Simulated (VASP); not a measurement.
Input of a VASP 6.6.1 run:

Contents of INCAR:

```
SYSTEM = MgSe
PREC = Accurate ; ENCUT = 600
EDIFF = 1E-6 ; ISMEAR = -1
SIGMA = 0.05 ; LREAL = .FALSE.
LASPH = .TRUE. ; NELM = 120
ALGO = Normal ; ISIF = 2
LWAVE = .FALSE. ; LCHARG = .FALSE.
GGA = PS ; NBANDS = 11
GGA_COMPAT = .FALSE.
```

File KPOINTS:

```
Automatic mesh
0
G
  8 8 8
  0 0 0
```

The input POSCAR:

```
MgSe
1.0
    0.0000000000      2.7435501949      2.7435501949
    2.7435501949      0.0000000000      2.7435501949
    2.7435501949      2.7435501949      0.0000000000
Se Mg
1 1
Direct
    0.5000000000      0.5000000000      0.5000000000
    0.0000000000      0.0000000000      0.0000000000
```

Potentials or basis: VASP PAW PBE potentials, release 64 (Se, Mg).

Command:

```bash
$ cat potpaw_PBE.64/Se/POTCAR potpaw_PBE.64/Mg/POTCAR > POTCAR
$ mpirun -np 1 vasp_std > vasp.out
```

(1) Predict the pressure.

(2) What does it give for the band gap on the k mesh?

Answers

(1) -1.3 GPa.

(2) 1.73 eV (least direct gap 2.37 eV).

Caveat: the PAW data sets were made with another functional, which shifts forces and pressure a little.

Cost: the PBEsol single point behind this (2 atoms in its input) needed 23 s of wall time on one MPI rank of Intel Xeon 8259CL. The host was shared, so the time is rough.
